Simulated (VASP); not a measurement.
# Rh in VASP: notebook

Runs on Rh. Level: LDA. Tasks: electric field gradients.

Everything below comes from runs of VASP 6.6.1. Logs are shortened: lines on timing, memory, paths and dates and some standing lists are left out, and cuts for length are marked.

## Step 1: The cell of the first run

Symmetry: R-3m, No. 166, trigonal system. The conventional cell has a = 2.662 Å, b = 2.662 Å, c = 6.719 Å, α = 90.00°, β = 90.00°, γ = 120.00°. Within 3.5 Å of Rh (site symmetry -3m) lie 12 Rh at 2.66 to 2.72 Å.

## Step 2: Electric field gradients, LDA (equal xy, yz and zx shear strains of +2 %)

Contents of INCAR:

```
ALGO     = Normal         # electronic algorithm
EDIFF    = 1E-8           # SCF threshold, eV
ENCUT    = 400            # plane-wave cutoff, eV
GGA      = CA             # functional
GGA_COMPAT= F            
ISIF     = 2              # what is computed and relaxed
ISMEAR   = -1             # smearing method
LASPH    = T              # aspherical terms in the spheres
LCHARG   = F              # write CHGCAR
LEFG     = T            
LREAL    = F              # projectors in reciprocal space
LWAVE    = F              # write WAVECAR
NBANDS   = 14             # bands
NELM     = 120            # most SCF steps
PREC     = Accurate       # precision mode
SIGMA    = 0.03           # smearing width, eV
```

Contents of KPOINTS:

```
k-points
0
Gamma
  16 16 16
```

Contents of POSCAR:

```
Rh
1.0
    0.0380310000      1.9205655000      1.9205655000
    1.9205655000      0.0380310000      1.9205655000
    1.9205655000      1.9205655000      0.0380310000
Rh
1
Direct
    0.0000000000      0.0000000000      0.0000000000
```

Potentials or basis: VASP PAW LDA potentials, release 64 (Rh_pv).

On the command line:

```console
$ cat potpaw_LDA.64/Rh_pv/POTCAR > POTCAR
$ mpirun -np 1 vasp_std > vasp.out
```

OUTCAR:

```text
EDIFF = 1E-8
   ENCUT = 400
   GGA = CA
   ISIF = 2
   ISMEAR = -1
   LASPH = T
   LREAL = F
   NELM = 120
   PREC = Accurate

 ion  position               nearest neighbor table
   1  0.000  0.000  0.000-

  LATTYP: Found a trigonal (rhomboedric) cell.
 ALAT       =     2.7163560217
 COS(alpha) =     0.5197000882

  Lattice vectors:

 A1 = (   0.0380310000,   1.9205655000,   1.9205655000)
 A2 = (   1.9205655000,   0.0380310000,   1.9205655000)
 A3 = (   1.9205655000,   1.9205655000,   0.0380310000)

Analysis of symmetry for initial positions (statically):
=====================================================================
 Subroutine PRICEL returns:
 Original cell was already a primitive cell.

 Routine SETGRP: Setting up the symmetry group for a
 trigonal (rhombohedral) supercell.

 Subroutine GETGRP returns: Found 12 space group operations
 (whereof 12 operations were pure point group operations)
 out of a pool of 12 trial point group operations.

The static configuration has the point symmetry D_3d.

Analysis of symmetry for dynamics (positions and initial velocities):
=====================================================================
 Subroutine PRICEL returns:
 Original cell was already a primitive cell.

 Routine SETGRP: Setting up the symmetry group for a
 trigonal (rhombohedral) supercell.

 Subroutine GETGRP returns: Found 12 space group operations
 (whereof 12 operations were pure point group operations)
 out of a pool of 12 trial point group operations.

The dynamic configuration has the point symmetry D_3d.

 Subroutine INISYM returns: Found 12 space group operations
 (whereof 12 operations are pure point group operations),
 and found     1 'primitive' translations

----------------------------------------------------------------------------------------

                                     Primitive cell

  volume of cell :      13.7475

  direct lattice vectors                    reciprocal lattice vectors
     0.038031000  1.920565500  1.920565500    -0.268203298  0.262995467  0.262995467
     1.920565500  0.038031000  1.920565500     0.262995467 -0.268203298  0.262995467
     1.920565500  1.920565500  0.038031000     0.262995467  0.262995467 -0.268203298

  length of vectors
     2.716356022  2.716356022  2.716356022     0.458547969  0.458547969  0.458547969

  position of ions in fractional coordinates (direct lattice)
     0.000000000  0.000000000  0.000000000

  ion indices of the primitive-cell ions
   primitive index   ion index
                 1           1

----------------------------------------------------------------------------------------

 KPOINTS: k-points

Automatic generation of k-mesh.
 Grid dimensions read from file:
 generate k-points for:   16   16   16

 Generating k-lattice:

  Cartesian coordinates                     Fractional coordinates (reciprocal lattice)
    -0.016762706  0.016437217  0.016437217     0.062500000  0.000000000  0.000000000
     0.016437217 -0.016762706  0.016437217     0.000000000  0.062500000  0.000000000
     0.016437217  0.016437217 -0.016762706     0.000000000  0.000000000  0.062500000

  Length of vectors
     0.028659248  0.028659248  0.028659248

  Shift w.r.t. Gamma in fractional coordinates (k-lattice)
     0.000000000  0.000000000  0.000000000

 Subroutine IBZKPT returns following result:
 ===========================================

 Found    417 irreducible k-points:

 Following reciprocal coordinates:
            Coordinates               Weight
  0.000000  0.000000  0.000000      1.000000
  0.062500  0.000000  0.000000      6.000000
  0.125000  0.000000  0.000000      6.000000
  0.187500  0.000000 -0.000000      6.000000
  0.250000  0.000000  0.000000      6.000000
  0.312500  0.000000  0.000000      6.000000
[... 16 lines left out ...]
 -0.125000  0.062500 -0.000000     12.000000
 -0.062500  0.062500  0.000000      6.000000
 [... further k-points ...]
   k-points           NKPTS =    417   k-points in BZ     NKDIM =    417   number of bands    NBANDS=     14
   number of dos      NEDOS =    301   number of ions     NIONS =      1
   total plane-waves  NPLWV =   5832
   dimension x,y,z NGX =    18 NGY =   18 NGZ =   18
   dimension x,y,z NGXF=    36 NGYF=   36 NGZF=   36
   ions per type =               1
   NGX,Y,Z   is equivalent  to a cutoff of  11.02, 11.02, 11.02 a.u.
   NGXF,Y,Z  is equivalent  to a cutoff of  22.03, 22.03, 22.03 a.u.
 SYSTEM =  unknown system
   PREC   = accura    normal or accurate (medium, high low for compatibility)
   ISTART =      0    job   : 0-new  1-cont  2-samecut
   ICHARG =      2    charge: 1-file 2-atom 10-const
   ISPIN  =      1    spin polarized calculation?
   LNONCOLLINEAR =      F non collinear calculations
   LSORBIT =      F    spin-orbit coupling
   LASPH  =      T    aspherical Exc in radial PAW
   ENCUT  =  400.0 eV  29.40 Ry    5.42 a.u.   4.43  4.43  4.43*2*pi/ulx,y,z
   NELM   =    120;   NELMIN=  2; NELMDL= -5     # of ELM steps
   EDIFF  = 0.1E-07   stopping-criterion for ELM
   LREAL  =      F    real-space projection
   EDIFFG = 0.1E-06   stopping-criterion for IOM
   NSW    =      0    number of steps for IOM
   IBRION =     -1    ionic relax: 0-MD 1-quasi-New 2-CG
   NFREE  =      0    steps in history (QN), initial steepest desc. (CG)
   ISIF   =      2    stress and relaxation
   ISYM   =      2    0-nonsym 1-usesym 2-fastsym
   POTIM  = 0.5000    time-step for ionic-motion
   TEBEG  =    0.0;   TEEND  =   0.0 temperature during run
   PSTRESS=    0.0 pullay stress
   NELECT =      15.0000    total number of electrons
   NUPDOWN=      -1.0000    fix difference up-down
   EMIN   =  10.00;   EMAX   =-10.00  energy-range for DOS
   EFERMI =   0.00;   METHOD = LEGACY
   ISMEAR =    -1;   SIGMA  =   0.03  broadening in eV -4-tet -1-fermi 0-gaus
   EFERMI_NEDOS =   21; number of points for ismear=-14 and -15
   IALGO  =     38    algorithm
   IMIX   =      4    mixing-type and parameters
     AMIX     =   0.40;   BMIX     =  1.00
     AMIX_MAG =   1.60;   BMIX_MAG =  1.00
  volume/ion in A,a.u.               =      13.75        92.77
  Fermi-wavevector in a.u.,A,eV,Ry     =   1.685378  3.184903 38.647334  2.840499
  Thomas-Fermi vector in A             =   2.768232
   LORBIT       =      0    0 simple, 1 ext, 2 COOP (PROOUT), +10 PAW based schemes
   GGA     = CA    functional components
   LHFCALC =     F    Hartree Fock is set to
   AEXX    =    0.0000 exact exchange contribution
   IVDW    =     0    specifies the selected vdW correction
   LEPSILON=     F    determine dielectric tensor
   LRPA    =     F    only Hartree local field effects (RPA)
 non-spin polarized calculation
  energy-cutoff  :      400.00
  volume of cell :       13.75
 maximum number of plane-waves:       267
 NGX is ok and might be reduce to    18

 number of electron      15.0000004 magnetization

 Free energy of the ion-electron system (eV)
  ---------------------------------------------------
  ext. energy  EPLUGINS =         0.00000000
  ---------------------------------------------------
  free energy    TOTEN  =        -8.65803493 eV

  energy without entropy =       -8.65364671  energy(sigma->0) =       -8.65584082

 E-fermi :  11.7027     XC(G=0): -14.3514

 val. band max:       11.7026308699   @ k =   0.3125   0.2500   0.1250
 cond. band min:      11.7031668185   @ k =  -0.2500  -0.2500   0.0625
 fundamental gap:      0.0005359487
 Fermi energy:        11.7026911680

 k-point     1 :       0.0000    0.0000    0.0000
  band No.  band energies     occupation
      1     -34.4573      2.00000
      2     -34.4472      2.00000
      3     -34.4472      2.00000
      4       3.6797      2.00000
      5       8.3598      2.00000
      6       8.7086      2.00000
      7       8.7086      2.00000
      8      10.7454      2.00000
      9      10.7454      2.00000
     10      27.6444      0.00000
     11      32.0812      0.00000
     12      32.4551      0.00000
     13      33.3974      0.00000
     14      33.3974      0.00000
[... 375 lines left out ...]
 k-point    24 :      -0.0625    0.0625    0.0000
  band No.  band energies     occupation
      1     -34.5235      2.00000
      2     -34.4718      2.00000
      3     -34.4586      2.00000
      4       4.1027      2.00000
      5       8.4866      2.00000
      6       8.5351      2.00000
      7       8.9241      2.00000
      8      10.5324      2.00000
      9      10.7484      2.00000
     10      28.2725      0.00000
     11      31.6191      0.00000
     12      32.0851      0.00000
     13      32.8949      0.00000
     14      33.9007      0.00000

 [... further k-points ...]

------------------------ aborting loop because EDIFF is reached ----------------------------------------

  FORCE on cell =-STRESS in cart. coord.  units (eV):
  Direction    XX          YY          ZZ          XY          YZ          ZX
  --------------------------------------------------------------------------------------
  -------------------------------------------------------------------------------------
  Total       -0.9651840     -0.9651840     -0.9651840     -0.3199028     -0.3199028     -0.3199028
  in kB     -112.4855943   -112.4855943   -112.4855943    -37.2824778    -37.2824778    -37.2824778
  external PRESSURE =    -112.4855943 kB  Pullay stress =       0.0000000 kB

 VOLUME and BASIS-vectors are now :
 -----------------------------------------------------------------------------
  energy-cutoff  :      400.00
  volume of cell :       13.75
      direct lattice vectors                 reciprocal lattice vectors
     0.038031000  1.920565500  1.920565500    -0.268203298  0.262995467  0.262995467
     1.920565500  0.038031000  1.920565500     0.262995467 -0.268203298  0.262995467
     1.920565500  1.920565500  0.038031000     0.262995467  0.262995467 -0.268203298

 POSITION                                       TOTAL-FORCE (eV/Angst)
 -----------------------------------------------------------------------------------
      0.00000      0.00000      0.00000        -0.000000     -0.000000      0.000000
 -----------------------------------------------------------------------------------
    total drift:                                0.000000     -0.000000     -0.000000

  FREE ENERGIE OF THE ION-ELECTRON SYSTEM (eV)
  ---------------------------------------------------
  free  energy   TOTEN  =        -8.6580349253 eV

  energy  without entropy=       -8.6536467149  energy(sigma->0) =       -8.65584082

 Electric field gradients (V/A^2)
---------------------------------------------------------------------
 ion       V_xx      V_yy      V_zz      V_xy      V_xz      V_yz
---------------------------------------------------------------------
   1      -0.000     0.000     0.000     1.812     1.812     1.812
---------------------------------------------------------------------

 Electric field gradients after diagonalization (V/A^2)
 (convention: |V_zz| > |V_xx| > |V_yy|)
----------------------------------------------------------------------
 ion       V_xx      V_yy      V_zz     asymmetry (V_yy - V_xx)/ V_zz
----------------------------------------------------------------------
   1      -1.812    -1.812     3.625       0.000
----------------------------------------------------------------------

           NMR quadrupolar parameters

 Cq : quadrupolar parameter    Cq=e*Q*V_zz/h
 eta: asymmetry parameters     (V_yy - V_xx)/ V_zz
 Q  : nuclear electric quadrupole moment in mb (millibarn)
----------------------------------------------------------------------
 ion       Cq(MHz)       eta       Q (mb)
----------------------------------------------------------------------
   1       0.009       0.000       1.000
----------------------------------------------------------------------
```

It took 40 s on 1 thread of Intel Xeon (Emerald Rapids), shared host; peak memory 0.16 GiB.

Results:

| Quantity | Value |
| --- | --- |
| Free energy | -8.6580 eV |
| Pressure | -11.2 GPa |
| Band gap on the k mesh | zero (an odd number of electrons rules out a gap without spin polarisation) |
| Largest electric field gradient by atom | Rh +3.6 V/Å² |

Stress tensor (GPa, compression positive):
```
-11.25  -3.73  -3.73
 -3.73 -11.25  -3.73
 -3.73  -3.73 -11.25
```

Levels at points of the mesh, in eV from the Fermi level:
```tsv
k point	band 3	band 4	band 5	band 6	band 7	band 8	band 9	band 10	band 11	band 12
(0.00, 0.00, 0.00)	-46.15	-8.02	-3.34	-2.99	-2.99	-0.96	-0.96	15.94	20.38	20.75
(0.50, 0.00, 0.00)	-46.25	-6.16	-3.39	-2.96	0.49	0.73	0.81	8.75	15.40	20.38
(0.50, 0.50, 0.00)	-46.42	-6.34	-5.98	0.55	1.00	1.03	3.21	12.25	12.85	13.60
(0.50, 0.50, 0.50)	-46.24	-6.18	-3.12	-3.12	0.41	0.53	0.53	8.14	15.72	20.38
```

Electric field gradients, principal values (V/Å²):
```tsv
atom	least	middle	greatest (by size)
1 Rh	-1.812	-1.812	3.625
```

Caveat: the cell differs from its parent crystal (equal xy, yz and zx shear strains of +2 %); the cell stands under tension; without QUAD_EFG the Cq values of the log hold for a quadrupole moment of 1 mb, not for the nuclei.

[end of part 1 of 2]
